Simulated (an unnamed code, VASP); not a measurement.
# Two plane-wave programs on Ca

File INCAR:

```
ALGO = Normal
EDIFF = 1E-6
ENCUT = 520
GGA = PS
ISIF = 2
ISMEAR = -1
LASPH = T
LCHARG = F
LREAL = F
LWAVE = F
NBANDS = 22
NELM = 60
PREC = Accurate
SIGMA = 0.1
```

Contents of KPOINTS:

```
k-points
0
Gamma
  7 7 10
```

File POSCAR:

```
Ca
1.0
    6.2827803875      0.0000000000      0.0000000000
   -3.1413901938      5.4410474220      0.0000000000
    0.0000000000      0.0000000000      3.7501262655
Ca
3
Direct
    1.0000000000      1.0000000000      0.0000000000
    0.3333333333      0.6666666667      0.5000000000
    0.6666666667      0.3333333333      0.5000000000
```

Input for the unnamed code:

```yaml
crystal:
  lattice:
    - [6.2827803875, 0.0, 0.0]
    - [-3.1413901938, 5.441047422, 0.0]
    - [0.0, 0.0, 3.7501262655]
  atoms:
    - { symbol: Ca, position: [1.0, 1.0, 0.0] }
    - { symbol: Ca, position: [0.3333333333, 0.6666666667, 0.5] }
    - { symbol: Ca, position: [0.6666666667, 0.3333333333, 0.5] }
hamiltonian:
  xc: pbesol
  pseudopotentials:
    kind: paw
    paw:
      Ca: "pseudopotentials/Ca.paw"
basis:
  ecutwfc: 420
  fft_grid_basis: typed
kpoints:
  mp_grid: { grid: [7, 7, 10], shift: [0, 0, 0] }
magnetization:
  spin_polarized: false
scf:
  occupations: { method: fermi_dirac, width: 0.1 }
  lower_state_search: "off"
output:
  stress: true
  write_density: true
  write_potential: true
  elf: true
  volumetric_format: npy
```

Alike in both runs: task single point; functional PBEsol; k mesh 7 × 7 × 10; occupations fermi-dirac, width 0.1 eV; no spin polarisation.

|  | VASP | unnamed code |
| --- | --- | --- |
| version | VASP 6.6.1 | unnamed code |
| potentials or method | VASP PAW PBE potentials, release 64 (Ca_sv) | plane waves (420 eV) with PAW, scalar-relativistic |
| plane-wave cutoff (eV) | 520 | 420 |
| valence electrons in the cell | 30 | 30 |

```tsv
	VASP	unnamed code	unnamed code less VASP
pressure (GPa)	-0.6	-0.6	-0.01
traceless stress, the component that is largest in VASP (GPa)	0.05	0.05	+0.001
```

VASP's potentials were made for PBE, not for PBEsol, and the unnamed code warns of the same on its side.
